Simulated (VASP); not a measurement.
Wanted: the native input for a VASP 6.6.1 run.

```yaml
Task: relaxation of shape and atoms at fixed volume
Functional: PBE
Potentials_or_basis: VASP PAW PBE potentials, release 64 (Ga_d, O)
Cutoff: 600 eV
k_mesh: 10 × 10 × 6
Occupations: gaussian, width 0.02 eV
Spin: no spin polarisation
Dipole_correction: no
Further_INCAR_settings: ALGO = Normal; EDIFF = 1e-06; IBRION = 2; EDIFFG = -0.01; NSW = 50; ISIF = 4
```

The structure of Ga2O3 lies in POSCAR:

```
Ga2O3
1.0
    6.0826130191     -1.5122740177      0.0108189853
    6.0826130191      1.5122740177      0.0108189853
   -1.3705211390      0.0000000000      5.6001605990
Ga O
4 6
Direct
    0.0907696499      0.0907696499      0.7957202962
    0.9092303501      0.9092303501      0.2042797038
    0.6590090730      0.6590090730      0.3138463185
    0.3409909270      0.3409909270      0.6861536815
    0.1669122224      0.1669122224      0.1090602280
    0.8330877776      0.8330877776      0.8909397720
    0.1727573635      0.1727573635      0.5617943595
    0.8272426365      0.8272426365      0.4382056405
    0.4963115320      0.4963115320      0.2546796975
    0.5036884680      0.5036884680      0.7453203025
```

These files were run (other wordings do the same):

INCAR

```
  PREC = Accurate
  ENCUT = 600
  EDIFF = 1E-6
  ISMEAR = 0
  SIGMA = 0.02
  LREAL = F
  LASPH = T
  NELM = 60
  ALGO = Normal
  ISIF = 4
  LWAVE = F
  LCHARG = F
  GGA = PE
  IBRION = 2
  NSW = 50
  EDIFFG = -0.01
  KPAR = 4
```

KPOINTS

```
Automatic mesh
0
Gamma
  10 10 6
```

Potentials or basis: VASP PAW PBE potentials, release 64 (Ga_d, O).

The run is started by

```bash
$ cat potpaw_PBE.64/Ga_d/POTCAR potpaw_PBE.64/O/POTCAR > POTCAR
$ mpirun -np 4 vasp_std > vasp.out
```

Results of the run:

- Energy gained by relaxing: 1.3 meV/atom
- Ionic steps: 23
- Pressure after relaxing: 11.1 GPa
- Largest force after relaxing: 0.008 eV/Å
- Band gap on the k mesh: 2.47 eV (least direct gap 2.49 eV)

Run time: 38 min on 4 MPI ranks on AMD EPYC 9R45 96-Core Processor (Zen 5), on a shared host, peak memory 0.94 GiB a rank.
